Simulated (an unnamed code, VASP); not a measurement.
**ZrCl5 in VASP and in the unnamed code**

```
Zr Cl
1.0
     6.33532    0.00000    0.00000
    -3.16766    5.48655    0.00000
     0.00000    0.00000    4.52465
Zr Cl
1 5
Direct
  0.33333 0.66667 0.00000
  0.13559 0.86441 0.00000
  0.13559 0.27118 0.00000
  0.72882 0.86441 0.00000
  0.00000 0.00000 0.50000
  0.33333 0.66667 0.50000
```

Alike in both runs: task single point; functional PBE; k mesh 3 × 3 × 4; occupations gaussian, width 0.1 eV; no spin polarisation.

|  | VASP | unnamed code |
| --- | --- | --- |
| version | VASP 6.6.1 | unnamed code |
| potentials or method | VASP PAW PBE potentials, release 64 (Zr_sv, Cl) | scalar-relativistic, plane waves, PAW |
| plane-wave cutoff (eV) | 520 | 420 |
| valence electrons in the cell | 47 | 47 |

|  | VASP | unnamed code | unnamed code less VASP |
| --- | --- | --- | --- |
| gap on the k mesh at the Fermi level (eV) | none | none | - |
| pressure (GPa) | 25.6 | 25.8 | +0.15 |
| traceless stress, the component that is largest in VASP (GPa) | 3.99 | 3.99 | -0.006 |
| rms of the force components (eV/Å) | 0.118 | 0.124 | +0.0051 |

Atom by atom the forces differ by 0.005 eV/Å (rms over components). A gap of «none» marks a metal or a gap that the smearing closes.

The k mesh is coarse, so the values compare programs but aren't converged.

How long it took:

|  | VASP | unnamed code |
| --- | --- | --- |
| wall time | not given | 3 s |
| run on | 1 core | 1 thread |
| processor | Intel Xeon 8259CL | Intel Xeon Platinum 8581C (Emerald Rapids) |
| launch command | `mpirun -np 1 vasp_std > vasp.out` | `dft run input.yaml --threads 1 --pin off --max-ram 2560MiB --backend cpu --events-out ev --progress --plain --runs-dir out` |

Each run was timed once on a host shared with other jobs, which can slow it. A time includes anything else that the run computed. The unnamed code was a development build.
